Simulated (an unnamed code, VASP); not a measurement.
## Two plane-wave programs on Be2Se

INCAR

```
SYSTEM = Be2Se
ALGO     = Normal         ! electronic algorithm
EDIFF    = 1E-7           ! SCF threshold, eV
EDIFFG   = -0.04          ! ionic threshold
ENCUT    = 600            ! plane-wave cutoff, eV
GGA      = PE             ! functional
IBRION   = 2              ! ionic algorithm
ISIF     = 3              ! what is computed and relaxed
ISMEAR   = 0              ! smearing method
LASPH    = .TRUE.         ! aspherical terms in the spheres
LCHARG   = .FALSE.        ! write CHGCAR
LREAL    = .FALSE.        ! projectors in reciprocal space
LWAVE    = .FALSE.        ! write WAVECAR
NELM     = 100            ! most SCF steps
NSW      = 90             ! ionic steps
PREC     = Accurate       ! precision mode
SIGMA    = 0.1            ! smearing width, eV
```

File KPOINTS:

```
k-points
0
G
  6 6 2
  0 0 0
```

POSCAR

```
Be2Se
1.0
    2.9102089965     -1.7247452175      0.0000000000
    2.9102089965      1.7247452175      0.0000000000
   -0.8159839634      0.0000000000      8.8322907950
Be Se
4 2
Direct
    0.8373714415      0.8373714415      0.1587914856
    0.8508209617      0.8508209617      0.6603939695
    0.5228319276      0.5228319276      0.3016835229
    0.5382015220      0.5382015220      0.8022350103
    0.8913693009      0.8913693009      0.9140248645
    0.8748567202      0.8748567202      0.4128711471
```

Input for the unnamed code:

```yaml
crystal:
  lattice:
    - [2.9102089965, -1.7247452175, 0.0]
    - [2.9102089965, 1.7247452175, 0.0]
    - [-0.8159839634, 0.0, 8.832290795]
  atoms:
    - { symbol: Be, position: [0.8373714415, 0.8373714415, 0.1587914856] }
    - { symbol: Be, position: [0.8508209617, 0.8508209617, 0.6603939695] }
    - { symbol: Be, position: [0.5228319276, 0.5228319276, 0.3016835229] }
    - { symbol: Be, position: [0.538201522, 0.538201522, 0.8022350103] }
    - { symbol: Se, position: [0.8913693009, 0.8913693009, 0.9140248645] }
    - { symbol: Se, position: [0.8748567202, 0.8748567202, 0.4128711471] }
basis:
  ecutwfc: 420
kpoints:
  mp_grid: { grid: [6, 6, 2] }
hamiltonian:
  xc: pbe
scf:
  occupations: { method: gaussian, width: 0.1 }
  lower_state_search: "off"
output:
  forces: true
  stress: true
  eigenvalues: true
relax:
  adjacent_minimum: "off"
  f_tol: 0.04
  max_steps: 70
  cell: { stress_tol: 0.4 }
```

Change from the starting cell: the structure that the rattled cell fell into.

Alike in both runs: task relaxation of cell and atoms; functional PBE; k mesh 6 × 6 × 2; occupations gaussian, width 0.1 eV; no spin polarisation.

|  | VASP | unnamed code |
| --- | --- | --- |
| version | VASP 6.6.1 | unnamed code |
| potentials or method | VASP PAW PBE potentials, release 64 (Be, Se) | scalar-relativistic, plane waves, PAW |
| plane-wave cutoff (eV) | 600 | 420 |
| valence electrons in the cell | 20 | 40 |

VASP gave:

```
gap on the k mesh at the Fermi level, each at its own relaxed structure (eV)  : none
relaxed volume (Å³/atom)                                                      : 15.39
relaxed length of the cell vector where the two differ most in proportion (Å) : 3.416
```

Task: Estimate the unnamed code's values.

Result: gap on the k mesh at the Fermi level, each at its own relaxed structure (eV): none; relaxed volume (Å³/atom): 15.37; relaxed length of the cell vector where the two differ most in proportion (Å): 3.413.

A gap of «none» marks a metal or a gap that the smearing closes. VASP's potentials hold 20 valence electrons a cell and the unnamed code's 40, so a difference there can come from the potentials and not from the codes.

Time and hardware:

|  | unnamed code | VASP |
| --- | --- | --- |
| wall time | 32 s | not given |
| run on | 1 thread | 1 core |
| processor | AMD EPYC 7R43 (Zen 3) | Intel Xeon 6975P-C (Granite Rapids) |
| launch command | `dft run input.yaml --threads 1 --pin off --max-ram 2560MiB --backend cpu --events-out ev --progress --plain --runs-dir out` | `mpirun -np 1 vasp_std > vasp.out` |

Each time is that of a single run on a shared host, so it is rough. The unnamed code's time covers its whole relaxation, of 6 steps. The unnamed code was a development build. These times show the scale of the cost.
